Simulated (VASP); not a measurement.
# TiB2 (AlB2 type) (P6/mmm) in VASP: single point with PBE

Aim: the single point of TiB2 (AlB2 type) with PBE.

Everything below comes from runs of VASP 6.6.1. Logs are shortened: lines on timing, memory, paths and dates and some standing lists are left out, and cuts for length are marked.

**1. The cell of the first run**

The structure is hexagonal, space group P6/mmm (No. 191). Conventional cell: a = 3.032 Å, b = 3.032 Å, c = 3.224 Å, α = 90.00°, β = 90.00°, γ = 120.00°. Within 3.1 Å of Ti (site symmetry 6/mmm) lie 12 B at 2.38 Å and 6 Ti at 3.03 Å. B (site symmetry -6m2) has 3 B at 1.75 Å within 2.3 Å.

**2. Single point, PBE**

Contents of INCAR:

```
ALGO = Normal
EDIFF = 1E-7
ENCUT = 520
GGA = PE
ISIF = 2
ISMEAR = -1
LASPH = T
LCHARG = F
LREAL = F
LWAVE = F
NBANDS = 16
NELM = 100
PREC = Accurate
SIGMA = 0.08
```

Contents of KPOINTS:

```
k-points
0
Gamma
  11 11 9
```

Contents of POSCAR:

```
TiB2
1.0
    3.0322422858      0.0000000000      0.0000000000
   -1.5161211429      2.6259988499      0.0000000000
    0.0000000000      0.0000000000      3.2239730684
Ti B
1 2
Direct
    0.0000000000      0.0000000000      0.0000000000
    0.3333333333      0.6666666667      0.5000000000
    0.6666666667      0.3333333333      0.5000000000
```

Potentials or basis: VASP PAW PBE potentials, release 64 (Ti_sv, B).

Started as:

```sh
$ cat potpaw_PBE.64/Ti_sv/POTCAR potpaw_PBE.64/B/POTCAR > POTCAR
$ mpirun -np 1 vasp_std > vasp.out
```

OUTCAR:

```text
EDIFF = 1E-7
   ENCUT = 520
   GGA = PE
   ISIF = 2
   ISMEAR = -1
   LASPH = T
   LREAL = F
   NELM = 100
   PREC = Accurate

 ion  position               nearest neighbor table
   1  0.000  0.000  0.000-   2 2.38   3 2.38   2 2.38   3 2.38   2 2.38   2 2.38   3 2.38   3 2.38
                             3 2.38   3 2.38   2 2.38   2 2.38
   2  0.333  0.667  0.500-   3 1.75   3 1.75   3 1.75   1 2.38   1 2.38   1 2.38   1 2.38   1 2.38
                             1 2.38
   3  0.667  0.333  0.500-   2 1.75   2 1.75   2 1.75   1 2.38   1 2.38   1 2.38   1 2.38   1 2.38
                             1 2.38

  LATTYP: Found a hexagonal cell.
 ALAT       =     3.0322422858
 C/A-ratio  =     1.0632306935

  Lattice vectors:

 A1 = (   3.0322422858,   0.0000000000,   0.0000000000)
 A2 = (  -1.5161211429,   2.6259988499,   0.0000000000)
 A3 = (   0.0000000000,   0.0000000000,   3.2239730684)

Analysis of symmetry for initial positions (statically):
=====================================================================
 Subroutine PRICEL returns:
 Original cell was already a primitive cell.

 Routine SETGRP: Setting up the symmetry group for a
 hexagonal supercell.

 Subroutine GETGRP returns: Found 24 space group operations
 (whereof 24 operations were pure point group operations)
 out of a pool of 24 trial point group operations.

The static configuration has the point symmetry D_6h.

Analysis of symmetry for dynamics (positions and initial velocities):
=====================================================================
 Subroutine PRICEL returns:
 Original cell was already a primitive cell.

 Routine SETGRP: Setting up the symmetry group for a
 hexagonal supercell.

 Subroutine GETGRP returns: Found 24 space group operations
 (whereof 24 operations were pure point group operations)
 out of a pool of 24 trial point group operations.

The dynamic configuration has the point symmetry D_6h.

 Subroutine INISYM returns: Found 24 space group operations
 (whereof 24 operations are pure point group operations),
 and found     1 'primitive' translations

----------------------------------------------------------------------------------------

                                     Primitive cell

  volume of cell :      25.6714

  direct lattice vectors                    reciprocal lattice vectors
     3.032242286  0.000000000  0.000000000     0.329788950  0.190403739  0.000000000
    -1.516121143  2.625998850  0.000000000     0.000000000  0.380807478  0.000000000
     0.000000000  0.000000000  3.223973068     0.000000000  0.000000000  0.310176288

  length of vectors
     3.032242286  3.032242286  3.223973068     0.380807478  0.380807478  0.310176288

  position of ions in fractional coordinates (direct lattice)
     0.000000000  0.000000000  0.000000000
     0.333333333  0.666666667  0.500000000
     0.666666667  0.333333333  0.500000000

  ion indices of the primitive-cell ions
   primitive index   ion index
                 1           1
                 2           2
                 3           3

----------------------------------------------------------------------------------------

 KPOINTS: k-points

Automatic generation of k-mesh.
 Grid dimensions read from file:
 generate k-points for:   11   11    9

 Generating k-lattice:

  Cartesian coordinates                     Fractional coordinates (reciprocal lattice)
     0.029980814  0.017309431  0.000000000     0.090909091 -0.000000000  0.000000000
     0.000000000  0.034618862  0.000000000     0.000000000  0.090909091  0.000000000
     0.000000000  0.000000000  0.034464032     0.000000000  0.000000000  0.111111111

  Length of vectors
     0.034618862  0.034618862  0.034464032

  Shift w.r.t. Gamma in fractional coordinates (k-lattice)
     0.000000000  0.000000000  0.000000000

 Subroutine IBZKPT returns following result:
 ===========================================

 Found     80 irreducible k-points:

 Following reciprocal coordinates:
            Coordinates               Weight
  0.000000  0.000000  0.000000      1.000000
  0.090909  0.000000  0.000000      6.000000
  0.181818  0.000000  0.000000      6.000000
  0.272727  0.000000  0.000000      6.000000
  0.363636 -0.000000  0.000000      6.000000
  0.454545  0.000000  0.000000      6.000000
[... 16 lines left out ...]
  0.090909  0.090909  0.111111     12.000000
  0.181818  0.090909  0.111111     24.000000
 [... further k-points ...]
   k-points           NKPTS =     80   k-points in BZ     NKDIM =     80   number of bands    NBANDS=     16
   number of dos      NEDOS =    301   number of ions     NIONS =      3
   total plane-waves  NPLWV =  13824
   dimension x,y,z NGX =    24 NGY =   24 NGZ =   24
   dimension x,y,z NGXF=    48 NGYF=   48 NGZF=   48
   ions per type =               1   2
   NGX,Y,Z   is equivalent  to a cutoff of  13.16, 13.16, 12.38 a.u.
   NGXF,Y,Z  is equivalent  to a cutoff of  26.32, 26.32, 24.75 a.u.
 SYSTEM =  unknown system
   PREC   = accura    normal or accurate (medium, high low for compatibility)
   ISTART =      0    job   : 0-new  1-cont  2-samecut
   ICHARG =      2    charge: 1-file 2-atom 10-const
   ISPIN  =      1    spin polarized calculation?
   LNONCOLLINEAR =      F non collinear calculations
   LSORBIT =      F    spin-orbit coupling
   LASPH  =      T    aspherical Exc in radial PAW
   ENCUT  =  520.0 eV  38.22 Ry    6.18 a.u.   5.64  5.64  5.99*2*pi/ulx,y,z
   NELM   =    100;   NELMIN=  2; NELMDL= -5     # of ELM steps
   EDIFF  = 0.1E-06   stopping-criterion for ELM
   LREAL  =      F    real-space projection
   EDIFFG = 0.1E-05   stopping-criterion for IOM
   NSW    =      0    number of steps for IOM
   IBRION =     -1    ionic relax: 0-MD 1-quasi-New 2-CG
   NFREE  =      0    steps in history (QN), initial steepest desc. (CG)
   ISIF   =      2    stress and relaxation
   ISYM   =      2    0-nonsym 1-usesym 2-fastsym
   POTIM  = 0.5000    time-step for ionic-motion
   TEBEG  =    0.0;   TEEND  =   0.0 temperature during run
   PSTRESS=    0.0 pullay stress
   NELECT =      18.0000    total number of electrons
   NUPDOWN=      -1.0000    fix difference up-down
   EMIN   =  10.00;   EMAX   =-10.00  energy-range for DOS
   EFERMI =   0.00;   METHOD = LEGACY
   ISMEAR =    -1;   SIGMA  =   0.08  broadening in eV -4-tet -1-fermi 0-gaus
   EFERMI_NEDOS =   21; number of points for ismear=-14 and -15
   IALGO  =     38    algorithm
   IMIX   =      4    mixing-type and parameters
     AMIX     =   0.40;   BMIX     =  1.00
     AMIX_MAG =   1.60;   BMIX_MAG =  1.00
  volume/ion in A,a.u.               =       8.56        57.75
  Fermi-wavevector in a.u.,A,eV,Ry     =   1.454395  2.748408 28.779927  2.115265
  Thomas-Fermi vector in A             =   2.571551
   LORBIT       =      0    0 simple, 1 ext, 2 COOP (PROOUT), +10 PAW based schemes
   GGA     = PE    functional components
   LHFCALC =     F    Hartree Fock is set to
   AEXX    =    0.0000 exact exchange contribution
   IVDW    =     0    specifies the selected vdW correction
   LEPSILON=     F    determine dielectric tensor
   LRPA    =     F    only Hartree local field effects (RPA)
 non-spin polarized calculation
  energy-cutoff  :      520.00
  volume of cell :       25.67
 maximum number of plane-waves:       719
 NGX is ok and might be reduce to    24
   NGX = 11   NGY = 11   NGZ = 11

 number of electron      18.0000001 magnetization

 Free energy of the ion-electron system (eV)
  ---------------------------------------------------
  ext. energy  EPLUGINS =         0.00000000
  ---------------------------------------------------
  free energy    TOTEN  =       -24.43299895 eV

  energy without entropy =      -24.42562327  energy(sigma->0) =      -24.42931111

 E-fermi :   9.9598     XC(G=0): -12.7662

 val. band max:        9.9508207853   @ k =   0.1818   0.1818   0.1111
 cond. band min:       9.9768985567   @ k =   0.0909   0.0000   0.3333
 fundamental gap:      0.0260777714
 Fermi energy:         9.9597798307

 k-point     1 :       0.0000    0.0000    0.0000
  band No.  band energies     occupation
      1     -46.9655      2.00000
      2     -23.3137      2.00000
      3     -23.0054      2.00000
      4     -23.0054      2.00000
      5      -3.5077      2.00000
      6       7.3772      2.00000
[... 8 lines left out ...]
     15      15.7403      0.00000
     16      16.8689      0.00000

 k-point     2 :       0.0909    0.0000    0.0000
  band No.  band energies     occupation
      1     -46.9612      2.00000
      2     -23.3083      2.00000
      3     -23.0380      2.00000
      4     -23.0128      2.00000
      5      -3.3490      2.00000
      6       6.9234      2.00000
[... 8 lines left out ...]
     15      16.6683      0.00000
     16      17.3769      0.00000

 k-point     3 :       0.1818    0.0000    0.0000
  band No.  band energies     occupation
      1     -46.9498      2.00000
      2     -23.2937      2.00000
      3     -23.1249      2.00000
      4     -23.0326      2.00000
      5      -2.8835      2.00000
      6       5.7883      2.00000
[... 8 lines left out ...]
     15      18.0338      0.00000
     16      18.5103      0.00000

 k-point     4 :       0.2727    0.0000    0.0000
  band No.  band energies     occupation
      1     -46.9348      2.00000
      2     -23.2747      2.00000
      3     -23.2370      2.00000
      4     -23.0584      2.00000
      5      -2.1395      2.00000
      6       4.3515      2.00000
[... 8 lines left out ...]
     15      17.2266      0.00000
     16      19.1483      0.00000
[... 324 lines left out ...]
 k-point    22 :       0.4545    0.0000    0.1111
  band No.  band energies     occupation
      1     -46.9111      2.00000
      2     -23.3942      2.00000
      3     -23.2675      2.00000
      4     -23.0935      2.00000
      5       0.0960      2.00000
      6       1.4189      2.00000
[... 8 lines left out ...]
     15      18.0993      0.00000
     16      19.1911      0.00000

 k-point    23 :       0.0909    0.0909    0.1111
  band No.  band energies     occupation
      1     -46.9517      2.00000
      2     -23.3216      2.00000
      3     -23.0934      2.00000
      4     -23.0263      2.00000
      5      -2.8870      2.00000
      6       6.2922      2.00000
[... 8 lines left out ...]
     15      17.5564      0.00000
     16      17.7377      0.00000

 k-point    24 :       0.1818    0.0909    0.1111
  band No.  band energies     occupation
      1     -46.9385      2.00000
      2     -23.3041      2.00000
      3     -23.1873      2.00000
      4     -23.0539      2.00000
      5      -2.2997      2.00000
      6       5.0868      2.00000
[... 8 lines left out ...]
     15      17.8436      0.00000
     16      18.9575      0.00000

 [... further k-points ...]
[... 5 lines left out ...]
  --------------------------------------------------------------------------------------
  -------------------------------------------------------------------------------------
  Total        0.0275769      0.0275769      0.0311206      0.0000000      0.0000000      0.0000000
  in kB        1.7211009      1.7211009      1.9422680      0.0000000      0.0000000      0.0000000
  external PRESSURE =       1.7948232 kB  Pullay stress =       0.0000000 kB

 VOLUME and BASIS-vectors are now :
 -----------------------------------------------------------------------------
  energy-cutoff  :      520.00
  volume of cell :       25.67
      direct lattice vectors                 reciprocal lattice vectors
     3.032242286  0.000000000  0.000000000     0.329788950  0.190403739  0.000000000
    -1.516121143  2.625998850  0.000000000     0.000000000  0.380807478  0.000000000
     0.000000000  0.000000000  3.223973068     0.000000000  0.000000000  0.310176288

 POSITION                                       TOTAL-FORCE (eV/Angst)
 -----------------------------------------------------------------------------------
      0.00000      0.00000      0.00000         0.000000      0.000000     -0.000000
     -0.00000      1.75067      1.61199        -0.000000      0.000000     -0.000000
      1.51612      0.87533      1.61199         0.000000      0.000000      0.000000
 -----------------------------------------------------------------------------------
    total drift:                               -0.000000      0.000000      0.000000

  FREE ENERGIE OF THE ION-ELECTRON SYSTEM (eV)
  ---------------------------------------------------
  free  energy   TOTEN  =       -24.4329989511 eV

  energy  without entropy=      -24.4256232695  energy(sigma->0) =      -24.42931111
```

Run time: 19 s. Hardware: 1 thread of Intel Xeon 6975P-C, shared host; peak memory 0.16 GiB.

Results:

```
Free energy            : -24.4330 eV
Pressure               : 0.2 GPa
Band gap on the k mesh : zero (band 9 reaches 10.16 eV, above the bottom of band 10 at 9.73 eV)
```

Levels at points of the mesh, in eV from the Fermi level:
| k point | band 7 | band 8 | band 9 | band 10 | band 11 | band 12 |
| --- | --- | --- | --- | --- | --- | --- |
| (0.00, 0.00, 0.00) | -2.58 | -2.27 | -2.07 | 1.92 | 1.92 | 3.69 |
